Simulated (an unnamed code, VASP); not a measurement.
# BAs: VASP beside the unnamed code

```
CELL_PARAMETERS angstrom
5.59991 0.00000 0.00000
-2.79996 4.84967 0.00000
0.00000 0.00000 3.05713
ATOMIC_POSITIONS crystal
B 0.50000 0.00000 0.00000
B 0.50000 0.50000 0.00000
B 0.00000 0.50000 0.00000
As 0.00000 0.00000 0.00000
As 0.33333 0.66667 0.50000
As 0.66667 0.33333 0.50000
```

Alike in both runs: functional PBE; k mesh 12 × 12 × 10; occupations gaussian, width 0.1 eV; no spin polarisation.

The unnamed code relaxed the structure, and its values are those at the end. VASP's run is a single point on that final structure, the one shown.

|  | VASP | unnamed code |
| --- | --- | --- |
| version | VASP 6.6.1 | unnamed code |
| potentials or method | VASP PAW PBE potentials, release 64 (B, As) | scalar-relativistic, plane waves, PAW |
| plane-wave cutoff (eV) | 520 | 420 |
| valence electrons in the cell | 24 | 54 |

The unnamed code gave:

* gap on the k mesh at the Fermi level (eV): none
* pressure (GPa): 0.0

Task: What did VASP give for the same quantities?

Result: gap on the k mesh at the Fermi level (eV): none; pressure (GPa): 0.3.

A gap of «none» marks a metal or a gap that the smearing closes. With one functional, cell and mesh, what is left measures potentials, basis and numerics. VASP's potentials hold 24 valence electrons a cell and the unnamed code's 54, so a difference there can come from the potentials and not from the codes.

Cost of the runs:

|  | VASP | unnamed code |
| --- | --- | --- |
| wall time | not given | 240 s |
| run on | 1 core | 1 thread |
| processor | AMD EPYC 9R45 (Zen 5) | Arm Neoverse V2 |
| launch command | `mpirun -np 1 vasp_std > vasp.out` | `dft run input.yaml --threads 1 --pin off --max-ram 2560MiB --backend cpu --events-out ev --progress --plain --runs-dir out` |

Each run was timed once on a shared host, so it is rough. The unnamed code's time covers its whole relaxation, of 13 steps. The unnamed code was a development build. These times show the scale of the cost.
